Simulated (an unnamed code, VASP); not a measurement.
FeGe: VASP beside the unnamed code

INCAR

```
PREC = Accurate ; ENCUT = 520
EDIFF = 1E-6 ; ISMEAR = 0
SIGMA = 0.05 ; LREAL = Auto
LASPH = True ; NELM = 150
ALGO = Normal ; ISIF = 2
LWAVE = False ; LCHARG = True
ISPIN = 2 ; MAGMOM = 2.5 2.5 2.5 2.5 2.5 2.5 2.5 2.5 0 0 0 0 0 0 0 0
LORBIT = 11 ; LMAXMIX = 4
GGA = PE ; LVHAR = True
NBANDS = 106 ; KPAR = 4
```

Contents of KPOINTS:

```
Automatic mesh
0
Gamma
  6 6 6
```

POSCAR

```
FeGe
1.0
    0.0000000000      4.6626167200      4.6626167200
    4.6626167200      0.0000000000      4.6626167200
    4.6626167200      4.6626167200      0.0000000000
Fe Ge
8 8
Direct
    0.0674550664      0.0674550664      0.0674550664
    0.5674550664      0.0674550664      0.2976348009
    0.2976348009      0.5674550664      0.0674550664
    0.0674550664      0.2976348009      0.5674550664
    0.5674550664      0.5674550664      0.5674550664
    1.0674550664      0.5674550664      0.7976348009
    0.7976348009      1.0674550664      0.5674550664
    0.5674550664      0.7976348009      1.0674550664
    0.4208811926      0.4208811926      0.4208811926
   -0.0791188074      0.4208811926      0.2373564221
    0.2373564221     -0.0791188074      0.4208811926
    0.4208811926      0.2373564221     -0.0791188074
    0.9208811926      0.9208811926      0.9208811926
    0.4208811926      0.9208811926      0.7373564221
    0.7373564221      0.4208811926      0.9208811926
    0.9208811926      0.7373564221      0.4208811926
```

Input for the unnamed code:

```yaml
crystal:
  lattice:
    - [0.0, 4.6626167188, 4.6626167188]
    - [4.6626167188, 0.0, 4.6626167188]
    - [4.6626167188, 4.6626167188, 0.0]
  atoms:
    - { symbol: Fe, position: [0.0674550665, 0.0674550665, 0.0674550665], spin: 2.5 }
    - { symbol: Fe, position: [0.5674550665, 0.0674550665, 0.2976348006], spin: 2.5 }
    - { symbol: Fe, position: [0.2976348006, 0.5674550665, 0.0674550665], spin: 2.5 }
    - { symbol: Fe, position: [0.0674550665, 0.2976348006, 0.5674550665], spin: 2.5 }
    - { symbol: Ge, position: [0.4208811927, 0.4208811927, 0.4208811927] }
    - { symbol: Ge, position: [-0.0791188073, 0.4208811927, 0.237356422] }
    - { symbol: Ge, position: [0.237356422, -0.0791188073, 0.4208811927] }
    - { symbol: Ge, position: [0.4208811927, 0.237356422, -0.0791188073] }
    - { symbol: Fe, position: [0.5674550665, 0.5674550665, 0.5674550665], spin: 2.5 }
    - { symbol: Fe, position: [1.0674550665, 0.5674550665, 0.7976348006], spin: 2.5 }
    - { symbol: Fe, position: [0.7976348006, 1.0674550665, 0.5674550665], spin: 2.5 }
    - { symbol: Fe, position: [0.5674550665, 0.7976348006, 1.0674550665], spin: 2.5 }
    - { symbol: Ge, position: [0.9208811927, 0.9208811927, 0.9208811927] }
    - { symbol: Ge, position: [0.4208811927, 0.9208811927, 0.737356422] }
    - { symbol: Ge, position: [0.737356422, 0.4208811927, 0.9208811927] }
    - { symbol: Ge, position: [0.9208811927, 0.737356422, 0.4208811927] }
basis:
  ecutwfc: 420
  ecutrho_ratio: 4
kpoints:
  mp_grid: { grid: [6, 6, 6] }
hamiltonian:
  xc: pbe
scf:
  occupations: { method: gaussian, width: 0.05 }
  lower_state_search: "off"
output:
  forces: true
  stress: true
  eigenvalues: true
  populations: true
magnetization:
  spin_polarized: true
```

Alike in both runs: task single point; functional PBE; k mesh 6 × 6 × 6; occupations gaussian, width 0.05 eV; collinear spin.

|  | VASP | unnamed code |
| --- | --- | --- |
| version | VASP 6.6.1 | unnamed code |
| potentials or method | VASP PAW PBE potentials, release 64 (Fe, Ge_d) | scalar-relativistic, plane waves, PAW |
| plane-wave cutoff (eV) | 520 | 420 |
| valence electrons in the cell | 176 | 240 |

The unnamed code gave:

| Quantity | Value |
| --- | --- |
| gap on the k mesh at the Fermi level (eV) | none |
| pressure (GPa) | 0.0 |
| rms of the force components (eV/Å) | 0.006 |
| net moment per atom (μB) | 0.52 |
| size of the moment on the site where the two differ most (μB) | 0.05 |

Question: Which values does VASP return?

Answer: gap on the k mesh at the Fermi level (eV): none; pressure (GPa): 0.3; rms of the force components (eV/Å): 0.005; net moment per atom (μB): 0.52; size of the moment on the site where the two differ most (μB): 0.08.

Site moments also hang on the region over which each program counts them. A gap of «none» marks a metal or a gap that the smearing closes. VASP's potentials hold 176 valence electrons a cell and the unnamed code's 240, so a difference there can come from the potentials and not from the codes.

Cost of the runs:

|  | VASP | unnamed code |
| --- | --- | --- |
| wall time | not given | 86 s |
| run on | 4 cores (one MPI rank each) | 4 threads |
| processor | AMD EPYC 9R14 (Zen 4) | Arm Neoverse V1 |
| launch command | `mpirun -np 4 vasp_std > vasp.out` | `dft run input.yaml --threads 4 --pin off --max-ram 10240MiB --backend cpu --events-out ev --progress --plain --runs-dir out` |

Each run was timed once on a host shared with other jobs, which can slow it. A time includes anything else that the run computed. The unnamed code was a development build.
